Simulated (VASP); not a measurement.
# CuI (Cmcm) in VASP: a series of runs

The runs below take CuI through single point, with r2SCAN.

Program: VASP 6.6.1. These are calculated values, not measurements. Logs are shortened: lines on timing, memory, paths and dates and some standing lists are left out, and cuts for length are marked.

## Step 1: The cell of the first run

Symmetry: Cmcm, No. 63, orthorhombic system. The conventional cell has a = 7.565 Å, b = 7.520 Å, c = 4.364 Å, α = 90.00°, β = 90.00°, γ = 90.00°. Within 3.3 Å of Cu (site symmetry m2m) lie 2 Cu at 2.49 Å and 3 I at 2.61 to 2.63 Å. I (site symmetry m2m) has 3 Cu at 2.61 to 2.63 Å within 3.4 Å.

## Step 2: Single point, r2SCAN

POSCAR reads:

```
CuI
1.0
    3.7822938498     -3.7599220542      0.0000000000
    3.7822938498      3.7599220542      0.0000000000
    0.0000000000      0.0000000000      4.3636751916
Cu I
2 2
Direct
    0.4204388300      0.5795611700      0.7500000000
    0.5795611700      0.4204388300      0.2500000000
    0.7700426800      0.2299573200      0.7500000000
    0.2299573200      0.7700426800      0.2500000000
```

INCAR.step1 reads:

```
SYSTEM = CuI
PREC     = Accurate       ! precision mode
ENCUT    = 520            ! plane-wave cutoff, eV
ISMEAR   = 0              ! smearing method
SIGMA    = 0.01           ! smearing width, eV
LREAL    = .False.        ! projectors in reciprocal space
LASPH    = .True.         ! aspherical terms in the spheres
NELM     = 60             ! most SCF steps
NBANDS   = 26             ! bands
GGA      = PE             ! functional
ALGO     = Normal         ! electronic algorithm
EDIFF    = 1E-4           ! SCF threshold, eV
LWAVE    = .True.         ! write WAVECAR
LCHARG   = .False.        ! write CHGCAR
```

INCAR.step2 reads:

```
SYSTEM = CuI
PREC     = Accurate       ! precision mode
ENCUT    = 520            ! plane-wave cutoff, eV
EDIFF    = 1E-6           ! SCF threshold, eV
ISMEAR   = 0              ! smearing method
SIGMA    = 0.01           ! smearing width, eV
LREAL    = .False.        ! projectors in reciprocal space
LASPH    = .True.         ! aspherical terms in the spheres
NELM     = 60             ! most SCF steps
ALGO     = Normal         ! electronic algorithm
ISIF     = 2              ! what is computed and relaxed
LWAVE    = .False.        ! write WAVECAR
LCHARG   = .False.        ! write CHGCAR
METAGGA  = R2SCAN         ! meta-GGA
LMIXTAU  = .True.       
NBANDS   = 26             ! bands
ISTART   = 1
```

KPOINTS reads:

```
regular mesh
0
Gamma
  4 4 6
  0 0 0
```

Potentials or basis: VASP PAW PBE potentials, release 64 (Cu, I).

The run is started by

```
cat potpaw_PBE.64/Cu/POTCAR potpaw_PBE.64/I/POTCAR > POTCAR
cp INCAR.step1 INCAR
mpirun -np 1 vasp_std > vasp.out
cp INCAR.step2 INCAR
mpirun -np 1 vasp_std > vasp.out
```

OUTCAR:

```text
SYSTEM = CuI
   PREC = Accurate
   ENCUT = 520
   EDIFF = 1E-6
   ISMEAR = 0
   LREAL = .False.
   LASPH = .True.
   NELM = 60
   ISIF = 2
   METAGGA = R2SCAN
   ISTART = 1

 ion  position               nearest neighbor table
   1  0.420  0.580  0.750-   2 2.49   2 2.49   4 2.61   4 2.61   3 2.63
   2  0.580  0.420  0.250-   1 2.49   1 2.49   3 2.61   3 2.61   4 2.63
   3  0.770  0.230  0.750-   2 2.61   2 2.61   1 2.63
   4  0.230  0.770  0.250-   1 2.61   1 2.61   2 2.63

  LATTYP: Found a base centered orthorhombic cell.
 ALAT       =     7.5198441084
 B/A-ratio  =     1.0059500690
 C/A-ratio  =     0.5802879859

  Lattice vectors:

 A1 = (  -3.7822938498,  -3.7599220542,   0.0000000000)
 A2 = (   3.7822938498,  -3.7599220542,   0.0000000000)
 A3 = (   0.0000000000,   0.0000000000,   4.3636751916)

Analysis of symmetry for initial positions (statically):
=====================================================================
 Subroutine PRICEL returns:
 Original cell was already a primitive cell.

 Routine SETGRP: Setting up the symmetry group for a
 base centered orthorhombic supercell.

 Subroutine GETGRP returns: Found  8 space group operations
 (whereof  4 operations were pure point group operations)
 out of a pool of  8 trial point group operations.

The static configuration has the point symmetry C_2h.
 The point group associated with its full space group is D_2h.

Analysis of symmetry for dynamics (positions and initial velocities):
=====================================================================
 Subroutine PRICEL returns:
 Original cell was already a primitive cell.

 Routine SETGRP: Setting up the symmetry group for a
 base centered orthorhombic supercell.

 Subroutine GETGRP returns: Found  8 space group operations
 (whereof  4 operations were pure point group operations)
 out of a pool of  8 trial point group operations.

The dynamic configuration has the point symmetry C_2h.
 The point group associated with its full space group is D_2h.

 Subroutine INISYM returns: Found  8 space group operations
 (whereof  4 operations are pure point group operations),
 and found     1 'primitive' translations

----------------------------------------------------------------------------------------

[... 93 lines left out ...]
   LASPH  =      T    aspherical Exc in radial PAW
   ENCUT  =  520.0 eV  38.22 Ry    6.18 a.u.   9.92  9.92  8.11*2*pi/ulx,y,z
   NELM   =     60;   NELMIN=  2; NELMDL=  0     # of ELM steps
   EDIFF  = 0.1E-05   stopping-criterion for ELM
   LREAL  =      F    real-space projection
   EDIFFG = 0.1E-04   stopping-criterion for IOM
   NSW    =      0    number of steps for IOM
   IBRION =     -1    ionic relax: 0-MD 1-quasi-New 2-CG
   NFREE  =      0    steps in history (QN), initial steepest desc. (CG)
   ISIF   =      2    stress and relaxation
   ISYM   =      2    0-nonsym 1-usesym 2-fastsym
   POTIM  = 0.5000    time-step for ionic-motion
   TEBEG  =    0.0;   TEEND  =   0.0 temperature during run
   PSTRESS=    0.0 pullay stress
   NELECT =      36.0000    total number of electrons
   NUPDOWN=      -1.0000    fix difference up-down
   EMIN   =  10.00;   EMAX   =-10.00  energy-range for DOS
   EFERMI =   0.00;   METHOD = LEGACY
   ISMEAR =     0;   SIGMA  =   0.01  broadening in eV -4-tet -1-fermi 0-gaus
   EFERMI_NEDOS =   21; number of points for ismear=-14 and -15
   IALGO  =     38    algorithm
   IMIX   =      4    mixing-type and parameters
     AMIX     =   0.40;   BMIX     =  1.00
     AMIX_MAG =   1.60;   BMIX_MAG =  1.00
  volume/ion in A,a.u.               =      31.03       209.39
  Fermi-wavevector in a.u.,A,eV,Ry     =   1.083686  2.047870 15.978349  1.174375
  Thomas-Fermi vector in A             =   2.219758
   LORBIT       =      0    0 simple, 1 ext, 2 COOP (PROOUT), +10 PAW based schemes
   METAGGA = R2SCAN    functional components
   LHFCALC =     F    Hartree Fock is set to
   AEXX    =    0.0000 exact exchange contribution
   IVDW    =     0    specifies the selected vdW correction
   LEPSILON=     F    determine dielectric tensor
   LRPA    =     F    only Hartree local field effects (RPA)
 non-spin polarized calculation
 Gauss-broadening in eV      SIGMA  =   0.01
  energy-cutoff  :      520.00
  volume of cell :      124.11
 maximum number of plane-waves:      3372
   NGX = 19   NGY = 19   NGZ = 17

 number of electron      35.9999966 magnetization

 Free energy of the ion-electron system (eV)
  ---------------------------------------------------
  ext. energy  EPLUGINS =         0.00000000
  ---------------------------------------------------
  free energy    TOTEN  =       -71.35710069 eV

  energy without entropy =      -71.35710069  energy(sigma->0) =      -71.35710069

 E-fermi :   3.3093     XC(G=0):  -8.8710

 val. band max:        3.2536446052   @ k =   0.0000   0.0000   0.0000
 cond. band min:       4.6105291866   @ k =   0.0000   0.0000   0.0000
 fundamental gap:      1.3568845814
 Fermi energy:         3.3092965076

 k-point     1 :       0.0000    0.0000    0.0000
  band No.  band energies     occupation
      1     -10.8767      2.00000
      2     -10.1739      2.00000
      3      -2.2612      2.00000
      4      -0.9170      2.00000
      5      -0.7076      2.00000
      6      -0.6317      2.00000
[... 685 lines left out ...]
     25      12.3442      0.00000
     26      12.3442      0.00000

 [... further k-points ...]

------------------------ aborting loop because EDIFF is reached ----------------------------------------

  FORCE on cell =-STRESS in cart. coord.  units (eV):
  Direction    XX          YY          ZZ          XY          YZ          ZX
  --------------------------------------------------------------------------------------
  -------------------------------------------------------------------------------------
  Total       -0.1148900     -1.3774640     -1.5713066      0.0000000     -0.0000000      0.0000000
  in kB       -1.4831201    -17.7817423    -20.2840657      0.0000000     -0.0000000      0.0000000
  external PRESSURE =     -13.1829760 kB  Pullay stress =       0.0000000 kB

 VOLUME and BASIS-vectors are now :
 -----------------------------------------------------------------------------
  energy-cutoff  :      520.00
  volume of cell :      124.11
      direct lattice vectors                 reciprocal lattice vectors
     3.782293850 -3.759922054  0.000000000     0.132194911 -0.132981480  0.000000000
     3.782293850  3.759922054  0.000000000     0.132194911  0.132981480  0.000000000
     0.000000000  0.000000000  4.363675192     0.000000000  0.000000000  0.229164628

 POSITION                                       TOTAL-FORCE (eV/Angst)
 -----------------------------------------------------------------------------------
      3.78229      0.59829      3.27276         0.000000     -0.027629     -0.000000
      3.78229     -0.59829      1.09092         0.000000      0.027629      0.000000
      3.78229     -2.03068      3.27276         0.000000      0.305083      0.000000
      3.78229      2.03068      1.09092         0.000000     -0.305083      0.000000
 -----------------------------------------------------------------------------------
    total drift:                                0.000000     -0.000000      0.000000

  FREE ENERGIE OF THE ION-ELECTRON SYSTEM (eV)
  ---------------------------------------------------
  free  energy   TOTEN  =       -71.3571006868 eV

  energy  without entropy=      -71.3571006868  energy(sigma->0) =      -71.35710069
```

OUTCAR.step1:

```text
SYSTEM = CuI
   PREC = Accurate
   ENCUT = 520
   ISMEAR = 0
   LREAL = .False.
   LASPH = .True.
   NELM = 60
[... 927 lines left out ...]
      3.78229     -0.59829      1.09092         0.000000     -0.044475      0.000000
      3.78229     -2.03068      3.27276         0.000000      0.159010     -0.000000
      3.78229      2.03068      1.09092         0.000000     -0.159010     -0.000000
 -----------------------------------------------------------------------------------
    total drift:                                0.000000     -0.000000      0.000000

  FREE ENERGIE OF THE ION-ELECTRON SYSTEM (eV)
  ---------------------------------------------------
  free  energy   TOTEN  =       -10.9433739115 eV

  energy  without entropy=      -10.9433739115  energy(sigma->0) =      -10.94337391
```

OSZICAR.step1:

```text
N       E                     dE             d eps       ncg     rms          rms(c)
DAV:   1     0.269884663535E+03    0.26988E+03   -0.14890E+04  1456   0.144E+03
DAV:   2     0.150508883689E+02   -0.25483E+03   -0.24225E+03  1472   0.301E+02
DAV:   3    -0.102391832868E+02   -0.25290E+02   -0.24703E+02  1954   0.117E+02
DAV:   4    -0.115571248611E+02   -0.13179E+01   -0.13137E+01  2054   0.243E+01
DAV:   5    -0.116068739299E+02   -0.49749E-01   -0.49744E-01  2230   0.457E+00    0.876E+00
DAV:   6    -0.113785324408E+02    0.22834E+00   -0.10014E+01  1832   0.696E+01    0.584E+00
DAV:   7    -0.109385559924E+02    0.43998E+00   -0.23086E+00  1810   0.444E+01    0.294E+00
DAV:   8    -0.109576173600E+02   -0.19061E-01   -0.29696E-01  2244   0.798E+00    0.101E+00
DAV:   9    -0.109427570963E+02    0.14860E-01   -0.81939E-02  1968   0.712E+00    0.393E-01
DAV:  10    -0.109435351122E+02   -0.77802E-03   -0.52517E-03  2280   0.942E-01    0.266E-01
DAV:  11    -0.109433484208E+02    0.18669E-03   -0.19098E-03  1868   0.111E+00    0.116E-01
DAV:  12    -0.109433739115E+02   -0.25491E-04   -0.27211E-04  1252   0.192E-01
   1 F= -.10943374E+02 E0= -.10943374E+02  d E =-.564108E-31
```

Wall time 2 min (1 thread of Intel Xeon 6975P-C (Granite Rapids), shared host); peak memory 0.27 GiB.

Results:

* Free energy: -71.3571 eV
* Pressure: -1.3 GPa
* Largest force: 0.305 eV/Å
* Band gap on the k mesh: 1.36 eV

Forces in eV/Å, atoms in the order of the input:
```
Cu   0.000 -0.028  0.000
Cu   0.000  0.028  0.000
I    0.000  0.305  0.000
I    0.000 -0.305  0.000
```

Caveat: the PAW data sets were made with another functional, which shifts forces and pressure a little; spin-orbit coupling is left out, which moves the levels of the heavy elements.

(Continued in part 2 of 2.)
